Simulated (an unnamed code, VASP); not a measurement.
## One calculation of Te2Pd, two programs

INCAR

```
SYSTEM = Te2Pd
PREC     = Accurate       ! precision mode
ENCUT    = 400            ! plane-wave cutoff, eV
EDIFF    = 1E-6           ! SCF threshold, eV
ISMEAR   = 0              ! smearing method
SIGMA    = 0.1            ! smearing width, eV
LREAL    = .False.        ! projectors in reciprocal space
LASPH    = .True.         ! aspherical terms in the spheres
NELM     = 120            ! most SCF steps
ALGO     = Normal         ! electronic algorithm
ISIF     = 2              ! what is computed and relaxed
LWAVE    = .False.        ! write WAVECAR
LCHARG   = .False.        ! write CHGCAR
LDIPOL   = .True.       
IDIPOL   = 3            
DIPOL    = 0.5 0.5 0.525
GGA      = PE             ! functional
IVDW     = 12             ! dispersion correction
NBANDS   = 18             ! bands
GGA_COMPAT= .False.      
NELMDL   = -8
```

Contents of KPOINTS:

```
regular mesh
0
Gamma
  12 12 1
  0 0 0
```

The input POSCAR:

```
Te2Pd
1.0
    3.5050280516      0.0000000000      0.0000000000
   -1.7525140258      3.0354433337      0.0000000000
    0.0000000000      0.0000000000     24.3390892872
Pd Te
1 2
Direct
    0.0000000000      0.0000000000      0.5254734770
    0.3333333333      0.6666666667      0.6014641351
    0.3333333333      0.6666666667      0.4494828189
```

Input for the unnamed code:

```yaml
crystal:
  lattice:
    - [3.5050283309, 0.0, 0.0]
    - [-1.7525141655, 3.0354435756, 0.0]
    - [0.0, 0.0, 24.3390899602]
  atoms:
    - { symbol: Pd, position: [0.0, 0.0, 0.5254734859] }
    - { symbol: Te, position: [0.3333333333, 0.6666666667, 0.6014641461] }
    - { symbol: Te, position: [0.3333333333, 0.6666666667, 0.4494828257] }
basis:
  ecutwfc: 420
kpoints:
  mp_grid: { grid: [12, 12, 1] }
hamiltonian:
  xc: pbe
  pseudopotentials: { kind: paw, paw: { folder: soft_1 } }
  dispersion: d3bj
scf:
  occupations: { method: gaussian, width: 0.1 }
output:
  forces: true
  eigenvalues: true
efield:
  axis: 3
  dipole_correction: true
  ramp_width: 0.04
```

Alike in both runs: task single point; functional PBE; dispersion D3(BJ); k mesh 12 × 12 × 1; occupations gaussian, width 0.1 eV; no spin polarisation.

|  | VASP | unnamed code |
| --- | --- | --- |
| version | VASP 6.6.1 | unnamed code |
| potentials or method | VASP PAW PBE potentials, release 64 (Pd, Te), cutoff 400 eV | scalar-relativistic, plane waves, PAW |
| valence electrons in the cell | 22 | 50 |

|  | VASP | unnamed code | unnamed code less VASP |
| --- | --- | --- | --- |
| gap on the k mesh at the Fermi level (eV) | none | none | - |
| rms of the force components (eV/Å) | 0.001 | 0.003 | +0.0025 |

Atom by atom the forces differ by 0.004 eV/Å (rms over components). A gap of «none» marks a metal or a gap that the smearing closes. VASP's potentials hold 22 valence electrons a cell and the unnamed code's 50, so a difference there can come from the potentials and not from the codes.

Spin-orbit coupling is off throughout.

How long it took:

|  | unnamed code | VASP |
| --- | --- | --- |
| wall time | 7.3 s | not given |
| run on | 2 threads | 1 core |
| processor | Arm Neoverse V1 | Intel Xeon 8259CL |
| launch command | `dft run input.yaml --threads 2 --pin off --max-ram 6144MiB --backend cpu --events-out ev --progress --plain --runs-dir out` | `mpirun -np 1 vasp_std > vasp.out` |

Each time is that of a single run on a shared host, so it is rough. A time includes anything else that the run computed. The unnamed code was a development build. These times show the scale of the cost.
